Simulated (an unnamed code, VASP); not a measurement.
## Nb: VASP beside the unnamed code

POSCAR

```
Nb
1.0
    2.7289125946      0.0000000000      0.0000000000
    0.0000000000      2.7289125946      0.0000000000
    0.0000000000      0.0000000000      2.7289125946
Nb
1
Direct
    0.0000000000      0.0000000000      0.0000000000
```

INCAR.step1

```
PREC = Accurate
ENCUT = 600
ISMEAR = 0
SIGMA = 0.1
LREAL = False
LASPH = True
NELM = 100
GGA = PE
ALGO = Normal
EDIFF = 1E-4
LWAVE = True
LCHARG = False
```

The input INCAR.step2:

```
PREC = Accurate
ENCUT = 600
EDIFF = 1E-6
ISMEAR = 0
SIGMA = 0.1
LREAL = False
LASPH = True
NELM = 100
ALGO = Normal
ISIF = 3
LWAVE = False
LCHARG = False
METAGGA = R2SCAN
LMIXTAU = True
IBRION = 2
NSW = 100
EDIFFG = -0.01
ISTART = 1
```

File KPOINTS:

```
Automatic mesh
0
Gamma
  20 20 20
```

Input for the unnamed code:

```yaml
crystal:
  lattice:
    - [2.7289125946, 0.0, 0.0]
    - [0.0, 2.7289125946, 0.0]
    - [0.0, 0.0, 2.7289125946]
  atoms:
    - { symbol: Nb, position: [0.0, 0.0, 0.0] }
basis:
  ecutwfc: 500
kpoints:
  mp_grid: { grid: [20, 20, 20] }
hamiltonian:
  xc: r2scan
scf:
  occupations: { method: gaussian, width: 0.1 }
output:
  forces: true
  stress: true
  eigenvalues: true
relax:
  adjacent_minimum: "off"
  f_tol: 0.01
  max_steps: 80
  cell: { stress_tol: 0.05 }
```

Alike in both runs: task relaxation of cell and atoms; functional r2SCAN; k mesh 20 × 20 × 20; occupations gaussian, width 0.1 eV; no spin polarisation.

```csv
,VASP,unnamed code
version,VASP 6.6.1,unnamed code
potentials or method,"VASP PAW PBE potentials, release 64 (Nb_sv)","scalar-relativistic, plane waves, PAW"
plane-wave cutoff (eV),600,500
valence electrons in the cell,13,13
```

|  | VASP | unnamed code | unnamed code less VASP |
| --- | --- | --- | --- |
| gap on the k mesh at the Fermi level, each at its own relaxed structure (eV) | none | none | - |
| relaxed volume (Å³/atom) | 19.92 | 19.92 | -0.002 |
| relaxed length of the cell vector where the two differ most in proportion (Å) | 2.711 | 2.711 | -0.0001 |

VASP's potentials were made for PBE, not for r2SCAN. A gap of «none» marks a metal or a gap that the smearing closes.
